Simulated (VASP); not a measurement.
# BP in VASP: single point with PBE

Aim: the single point of BP with PBE.

All numbers are computed with VASP 6.6.1; they aren't measurements. Logs are shortened: lines on timing, memory, paths and dates and some standing lists are left out, and cuts for length are marked.

### Step 1. The cell of the first run

The cell holds a slab with vacuum, 2 atoms: a = 3.155 Å, b = 3.155 Å, c = 18.600 Å, α = 90.00°, β = 90.00°, γ = 120.00°.

### Step 2. Single point, PBE

INCAR

```
SYSTEM = BP
ALGO = Normal ; DIPOL = 0.5 0.5 0.632
EDIFF = 1E-6 ; ENCUT = 420
GGA = PE ; GGA_COMPAT = .FALSE.
IDIPOL = 3 ; ISIF = 2
ISMEAR = 0 ; LASPH = .TRUE.
LCHARG = .FALSE. ; LDIPOL = .TRUE.
LREAL = .FALSE. ; LWAVE = .FALSE.
NBANDS = 11 ; NELM = 120
NELMDL = -8 ; PREC = Accurate
SIGMA = 0.04
```

KPOINTS

```
k-points
0
G
  12 12 1
  0 0 0
```

POSCAR

```
BP
1.0
    3.1551527941      0.0000000000      0.0000000000
   -1.5775763971      2.7324424725      0.0000000000
    0.0000000000      0.0000000000     18.6000000000
B P
1 1
Direct
    0.0000000000      0.0000000000      0.6323388123
    0.6666666667      0.3333333333      0.6323037250
```

Potentials or basis: VASP PAW PBE potentials, release 64 (B, P).

The run is started by

```bash
> cat potpaw_PBE.64/B/POTCAR potpaw_PBE.64/P/POTCAR > POTCAR
> mpirun -np 1 vasp_std > vasp.out
```

OUTCAR:

```text
SYSTEM = BP
   EDIFF = 1E-6
   ENCUT = 420
   GGA = PE
   ISIF = 2
   ISMEAR = 0
   LASPH = .TRUE.
   LREAL = .FALSE.
   NELM = 120
   NELMDL = -8
   PREC = Accurate

 ion  position               nearest neighbor table
   1  0.000  0.000  0.632-   2 1.82   2 1.82   2 1.82
   2  0.667  0.333  0.632-   1 1.82   1 1.82   1 1.82

  LATTYP: Found a hexagonal cell.
 ALAT       =     3.1551527941
 C/A-ratio  =     5.8951186246

  Lattice vectors:

 A1 = (   3.1551527941,   0.0000000000,   0.0000000000)
 A2 = (  -1.5775763971,   2.7324424725,   0.0000000000)
 A3 = (   0.0000000000,   0.0000000000,  18.6000000000)

Analysis of symmetry for initial positions (statically):
=====================================================================
 Subroutine PRICEL returns:
 Original cell was already a primitive cell.

 Routine SETGRP: Setting up the symmetry group for a
 hexagonal supercell.

 Subroutine GETGRP returns: Found  6 space group operations
 (whereof  6 operations were pure point group operations)
 out of a pool of 24 trial point group operations.

The static configuration has the point symmetry C_3v.

Analysis of symmetry for dynamics (positions and initial velocities):
=====================================================================
 Subroutine PRICEL returns:
 Original cell was already a primitive cell.

 Routine SETGRP: Setting up the symmetry group for a
 hexagonal supercell.

 Subroutine GETGRP returns: Found  6 space group operations
 (whereof  6 operations were pure point group operations)
 out of a pool of 24 trial point group operations.

The dynamic configuration has the point symmetry C_3v.

 Subroutine INISYM returns: Found  6 space group operations
 (whereof  6 operations are pure point group operations),
 and found     1 'primitive' translations

----------------------------------------------------------------------------------------

                                     Primitive cell

  volume of cell :     160.3557

  direct lattice vectors                    reciprocal lattice vectors
     3.155152794  0.000000000  0.000000000     0.316941862  0.182986469  0.000000000
    -1.577576397  2.732442472  0.000000000     0.000000000  0.365972938  0.000000000
     0.000000000  0.000000000 18.600000000     0.000000000  0.000000000  0.053763441
[... 89 lines left out ...]
   NELECT =       8.0000    total number of electrons
   NUPDOWN=      -1.0000    fix difference up-down
   EMIN   =  10.00;   EMAX   =-10.00  energy-range for DOS
   EFERMI =   0.00;   METHOD = LEGACY
   ISMEAR =     0;   SIGMA  =   0.04  broadening in eV -4-tet -1-fermi 0-gaus
   EFERMI_NEDOS =   21; number of points for ismear=-14 and -15
   IALGO  =     38    algorithm
   IMIX   =      4    mixing-type and parameters
     AMIX     =   0.40;   BMIX     =  1.00
     AMIX_MAG =   1.60;   BMIX_MAG =  1.00
  volume/ion in A,a.u.               =      80.18       541.07
  Fermi-wavevector in a.u.,A,eV,Ry     =   0.602666  1.138874  4.941722  0.363206
  Thomas-Fermi vector in A             =   1.655359
   LORBIT       =      0    0 simple, 1 ext, 2 COOP (PROOUT), +10 PAW based schemes
   GGA     = PE    functional components
   LHFCALC =     F    Hartree Fock is set to
   AEXX    =    0.0000 exact exchange contribution
   IVDW    =     0    specifies the selected vdW correction
   LEPSILON=     F    determine dielectric tensor
   LRPA    =     F    only Hartree local field effects (RPA)
 non-spin polarized calculation
 Gauss-broadening in eV      SIGMA  =   0.04
  energy-cutoff  :      420.00
  volume of cell :      160.36
 maximum number of plane-waves:      3152
 NGX is ok and might be reduce to    24
   NGX = 11   NGY = 11   NGZ = 63

 dipolmoment           0.000000      0.000000     -0.000011 electrons x Angstroem

 number of electron       8.0000001 magnetization

 dipolmoment           0.000000      0.000000      0.000016 electrons x Angstroem

 Free energy of the ion-electron system (eV)
  ---------------------------------------------------
  ext. energy  EPLUGINS =         0.00000000
  ---------------------------------------------------
  free energy    TOTEN  =       -12.13637319 eV

  energy without entropy =      -12.13637319  energy(sigma->0) =      -12.13637319

 E-fermi :  -3.0935     XC(G=0):  -2.3307

 val. band max:       -3.2697486778   @ k =   0.3333   0.3333   0.0000
 cond. band min:      -2.4231059188   @ k =   0.3333   0.3333   0.0000
 fundamental gap:      0.8466427590
 Fermi energy:        -3.0934677917

 k-point     1 :       0.0000    0.0000    0.0000
  band No.  band energies     occupation
      1     -17.2384      2.00000
      2      -7.6478      2.00000
      3      -4.8899      2.00000
      4      -4.8899      2.00000
      5       0.3855      0.00000
      6       1.5471      0.00000
      7       1.5471      0.00000
      8       1.5628      0.00000
      9       1.9014      0.00000
     10       2.9127      0.00000
     11       3.1769      0.00000
[... 239 lines left out ...]
 k-point    19 :       0.3333    0.3333    0.0000
  band No.  band energies     occupation
      1     -13.6049      2.00000
      2     -11.2900      2.00000
      3      -9.7694      2.00000
      4      -3.2697      2.00000
      5      -2.4231      0.00000
      6       3.0822      0.00000
      7       4.2363      0.00000
      8       5.3748      0.00000
      9       6.6831      0.00000
     10       7.6581      0.00000
     11       7.7324      0.00000

------------------------ aborting loop because EDIFF is reached ----------------------------------------

 vacuum level on the upper side and lower side of the slab       (xc-potential included)        -0.212        -0.214

  FORCE on cell =-STRESS in cart. coord.  units (eV):
  Direction    XX          YY          ZZ          XY          YZ          ZX
  --------------------------------------------------------------------------------------
  -------------------------------------------------------------------------------------
  Total        1.9496471      1.9496471     -0.0042350     -0.0000000      0.0000000      0.0000000
  in kB       19.4796983     19.4796983     -0.0423138     -0.0000000      0.0000000      0.0000000
  external PRESSURE =      12.9723609 kB  Pullay stress =       0.0000000 kB

 VOLUME and BASIS-vectors are now :
 -----------------------------------------------------------------------------
  energy-cutoff  :      420.00
  volume of cell :      160.36
      direct lattice vectors                 reciprocal lattice vectors
     3.155152794  0.000000000  0.000000000     0.316941862  0.182986469  0.000000000
    -1.577576397  2.732442472  0.000000000     0.000000000  0.365972938  0.000000000
     0.000000000  0.000000000 18.600000000     0.000000000  0.000000000  0.053763441

 POSITION                                       TOTAL-FORCE (eV/Angst)
 -----------------------------------------------------------------------------------
      0.00000      0.00000     11.76150        -0.000000      0.000000     -0.001507
      1.57758      0.91081     11.76085         0.000000     -0.000000      0.001507
 -----------------------------------------------------------------------------------
    total drift:                                0.000000     -0.000000      0.000112

  FREE ENERGIE OF THE ION-ELECTRON SYSTEM (eV)
  ---------------------------------------------------
  free  energy   TOTEN  =       -12.1363731926 eV

  energy  without entropy=      -12.1363731926  energy(sigma->0) =      -12.13637319

 vacuum level on the upper side and lower side of the slab         1.663         1.660
```

stdout:

```text
POSCAR found type information on POSCAR B P
 POSCAR found :  2 types and       2 ions
 scaLAPACK will be used
 LDA part: xc-table for (Slater+PW92), standard interpolation
 POSCAR, INCAR and KPOINTS ok, starting setup
 FFT: planning ... GRIDC
 FFT: planning ... GRID_SOFT
 FFT: planning ... GRID
 WAVECAR not read
 entering main loop
```

Wall time 70 s (1 thread of Intel Xeon 8481C, shared host); peak memory 0.25 GiB.

What came out:

```
Free energy            : -12.1364 eV
Band gap on the k mesh : 0.85 eV
```
